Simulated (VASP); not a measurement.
# Pt (Im-3m) in VASP: a series of runs, part 2 of 2

VASP 6.6.1.

### 3 Single point, r2SCAN

This run uses another cell than the first one, of 15.57 Å³/atom.

Contents of POSCAR:

```
Pt
1.0
   -1.5729754379      1.5729754379      1.5729754379
    1.5729754379     -1.5729754379      1.5729754379
    1.5729754379      1.5729754379     -1.5729754379
Pt
1
Direct
    0.0000000000      0.0000000000      0.0000000000
```

Contents of INCAR.step1:

```
SYSTEM = Pt
PREC = Accurate ; ENCUT = 550
ISMEAR = 0 ; SIGMA = 0.1
LREAL = .False. ; LASPH = .True.
NELM = 120 ; NBANDS = 11
GGA = PE ; ALGO = Normal
EDIFF = 1E-5 ; LWAVE = .True.
LCHARG = .False. ; GGA_COMPAT = .False.
```

Contents of INCAR.step2:

```
SYSTEM = Pt
PREC = Accurate ; ENCUT = 550
EDIFF = 1E-6 ; ISMEAR = 0
SIGMA = 0.1 ; LREAL = .False.
LASPH = .True. ; NELM = 120
ALGO = Normal ; ISIF = 2
LWAVE = .False. ; LCHARG = .True.
METAGGA = R2SCAN ; LMIXTAU = .True.
LELF = .True. ; LVHAR = .True.
NBANDS = 11 ; ISTART = 1
GGA_COMPAT = .False.
```

Contents of KPOINTS:

```
Automatic mesh
0
Gamma
  8 8 8
  0 0 0
```

Potentials or basis: VASP PAW PBE potentials, release 64 (Pt).

The run is started by

```bash
$ cat potpaw_PBE.64/Pt/POTCAR > POTCAR
$ cp INCAR.step1 INCAR
$ mpirun -np 1 vasp_std > vasp.out
$ cp INCAR.step2 INCAR
$ mpirun -np 1 vasp_std > vasp.out
```

OUTCAR:

```text
SYSTEM = Pt
   PREC = Accurate
   ENCUT = 550
   EDIFF = 1E-6
   ISMEAR = 0
   LREAL = .False.
   LASPH = .True.
   NELM = 120
   ISIF = 2
   METAGGA = R2SCAN
   ISTART = 1

 ion  position               nearest neighbor table
   1  0.000  0.000  0.000-

  LATTYP: Found a body centered cubic cell.
 ALAT       =     3.1459508758

  Lattice vectors:

 A1 = (  -1.5729754379,   1.5729754379,   1.5729754379)
 A2 = (   1.5729754379,  -1.5729754379,   1.5729754379)
 A3 = (   1.5729754379,   1.5729754379,  -1.5729754379)

Analysis of symmetry for initial positions (statically):
=====================================================================
 Subroutine PRICEL returns:
 Original cell was already a primitive cell.

 Routine SETGRP: Setting up the symmetry group for a
 body centered cubic supercell.

 Subroutine GETGRP returns: Found 48 space group operations
 (whereof 48 operations were pure point group operations)
 out of a pool of 48 trial point group operations.

The static configuration has the point symmetry O_h .

Analysis of symmetry for dynamics (positions and initial velocities):
=====================================================================
 Subroutine PRICEL returns:
 Original cell was already a primitive cell.

 Routine SETGRP: Setting up the symmetry group for a
 body centered cubic supercell.

 Subroutine GETGRP returns: Found 48 space group operations
 (whereof 48 operations were pure point group operations)
 out of a pool of 48 trial point group operations.

The dynamic configuration has the point symmetry O_h .

 Subroutine INISYM returns: Found 48 space group operations
 (whereof 48 operations are pure point group operations),
 and found     1 'primitive' translations

----------------------------------------------------------------------------------------

                                     Primitive cell

[... 113 lines left out ...]
   METAGGA = R2SCAN    functional components
   LHFCALC =     F    Hartree Fock is set to
   AEXX    =    0.0000 exact exchange contribution
   IVDW    =     0    specifies the selected vdW correction
   LEPSILON=     F    determine dielectric tensor
   LRPA    =     F    only Hartree local field effects (RPA)
 non-spin polarized calculation
 Gauss-broadening in eV      SIGMA  =   0.10
  energy-cutoff  :      550.00
  volume of cell :       15.57
 maximum number of plane-waves:       471
 NGX is ok and might be reduce to    24

 number of electron      10.0000000 magnetization

 Free energy of the ion-electron system (eV)
  ---------------------------------------------------
  ext. energy  EPLUGINS =         0.00000000
  ---------------------------------------------------
  free energy    TOTEN  =       -51.34117368 eV

  energy without entropy =      -51.32631366  energy(sigma->0) =      -51.33374367

 E-fermi :  10.3066     XC(G=0): -14.3725

 val. band max:       10.2929034926   @ k =  -0.3750   0.3750   0.1250
 cond. band min:      10.3088446736   @ k =  -0.3750   0.5000   0.1250
 fundamental gap:      0.0159411811
 Fermi energy:        10.3066306333

 k-point     1 :       0.0000    0.0000    0.0000
  band No.  band energies     occupation
      1       0.3325      2.00000
      2       6.5535      2.00000
      3       6.5535      2.00000
      4       6.5535      2.00000
      5       9.1110      2.00000
      6       9.1110      2.00000
      7      28.3051      0.00000
      8      28.3051      0.00000
      9      28.3051      0.00000
     10      38.9062      0.00000
     11      38.9062      0.00000
[... 309 lines left out ...]
 k-point    24 :      -0.3750    0.3750    0.2500
  band No.  band energies     occupation
      1       4.8029      2.00000
      2       5.3642      2.00000
      3       7.3463      2.00000
      4       8.0306      2.00000
      5      10.0457      1.99978
      6      12.0613      0.00000
      7      21.6654      0.00000
      8      24.5904      0.00000
      9      27.0095      0.00000
     10      30.1728      0.00000
     11      37.0163      0.00000

 [... further k-points ...]

------------------------ aborting loop because EDIFF is reached ----------------------------------------

  FORCE on cell =-STRESS in cart. coord.  units (eV):
  Direction    XX          YY          ZZ          XY          YZ          ZX
  --------------------------------------------------------------------------------------
  -------------------------------------------------------------------------------------
  Total        0.0707416      0.0707416      0.0707416     -0.0000000     -0.0000000      0.0000000
  in kB        7.2804701      7.2804701      7.2804701     -0.0000000     -0.0000000      0.0000000
  external PRESSURE =       7.2804701 kB  Pullay stress =       0.0000000 kB

 VOLUME and BASIS-vectors are now :
 -----------------------------------------------------------------------------
  energy-cutoff  :      550.00
  volume of cell :       15.57
      direct lattice vectors                 reciprocal lattice vectors
    -1.572975438  1.572975438  1.572975438     0.000000000  0.317868918  0.317868918
     1.572975438 -1.572975438  1.572975438     0.317868918  0.000000000  0.317868918
     1.572975438  1.572975438 -1.572975438     0.317868918  0.317868918  0.000000000

 POSITION                                       TOTAL-FORCE (eV/Angst)
 -----------------------------------------------------------------------------------
      0.00000      0.00000      0.00000         0.000000      0.000000     -0.000000
 -----------------------------------------------------------------------------------
    total drift:                               -0.000000      0.000000      0.000000

  FREE ENERGIE OF THE ION-ELECTRON SYSTEM (eV)
  ---------------------------------------------------
  free  energy   TOTEN  =       -51.3411736837 eV

  energy  without entropy=      -51.3263136554  energy(sigma->0) =      -51.33374367
```

OUTCAR.step1:

```text
SYSTEM = Pt
   PREC = Accurate
   ENCUT = 550
   ISMEAR = 0
   LREAL = .False.
   LASPH = .True.
   NELM = 120
[... 553 lines left out ...]
 -----------------------------------------------------------------------------------
      0.00000      0.00000      0.00000         0.000000      0.000000      0.000000
 -----------------------------------------------------------------------------------
    total drift:                                0.000000      0.000000     -0.000000

  FREE ENERGIE OF THE ION-ELECTRON SYSTEM (eV)
  ---------------------------------------------------
  free  energy   TOTEN  =        -5.9359425502 eV

  energy  without entropy=       -5.9202861090  energy(sigma->0) =       -5.92811433
```

OSZICAR.step1:

```text
N       E                     dE             d eps       ncg     rms          rms(c)
DAV:   1     0.415087673621E+02    0.41509E+02   -0.54866E+03   638   0.888E+02
DAV:   2    -0.568345040178E+01   -0.47192E+02   -0.45257E+02   713   0.184E+02
DAV:   3    -0.628769959832E+01   -0.60425E+00   -0.59858E+00   751   0.196E+01
DAV:   4    -0.629000860561E+01   -0.23090E-02   -0.23076E-02   740   0.141E+00
DAV:   5    -0.629002640788E+01   -0.17802E-04   -0.17802E-04   740   0.115E-01    0.116E+01
DAV:   6    -0.597009752344E+01    0.31993E+00   -0.71994E-01   671   0.670E+00    0.618E+00
DAV:   7    -0.593953109051E+01    0.30566E-01   -0.12077E-01   722   0.269E+00    0.251E+00
DAV:   8    -0.593738348517E+01    0.21476E-02   -0.22147E-02   683   0.124E+00    0.812E-01
DAV:   9    -0.593593679987E+01    0.14467E-02   -0.45808E-03   698   0.548E-01    0.140E-02
DAV:  10    -0.593594255025E+01   -0.57504E-05   -0.22000E-05   697   0.417E-02
   1 F= -.59359426E+01 E0= -.59281143E+01  d E =-.156564E-01
```

Run time: 16 s. Hardware: 1 thread of Intel Xeon 8481C, shared host; peak memory 0.15 GiB.

Results:

* Free energy: -51.3412 eV
* Pressure: 0.7 GPa
* Band gap on the k mesh: zero (bands 5 and 6 overlap by 2.18 eV)

Levels at points of the mesh, in eV from the Fermi level:
```tsv
k point	band 1	band 2	band 3	band 4	band 5	band 6	band 7	band 8	band 9	band 10
(0.00, 0.00, 0.00)	-9.97	-3.75	-3.75	-3.75	-1.20	-1.20	18.00	18.00	18.00	28.60
(0.50, 0.00, 0.00)	-6.99	-5.26	-1.37	-0.87	0.32	1.07	6.68	13.99	16.68	25.27
(0.50, 0.50, 0.50)	-6.53	-6.53	0.52	0.52	0.52	8.07	8.07	8.07	13.60	20.00
```

Caveat: the PAW data sets were made with another functional, which shifts forces and pressure a little; spin-orbit coupling is left out, which moves the levels of the heavy elements.
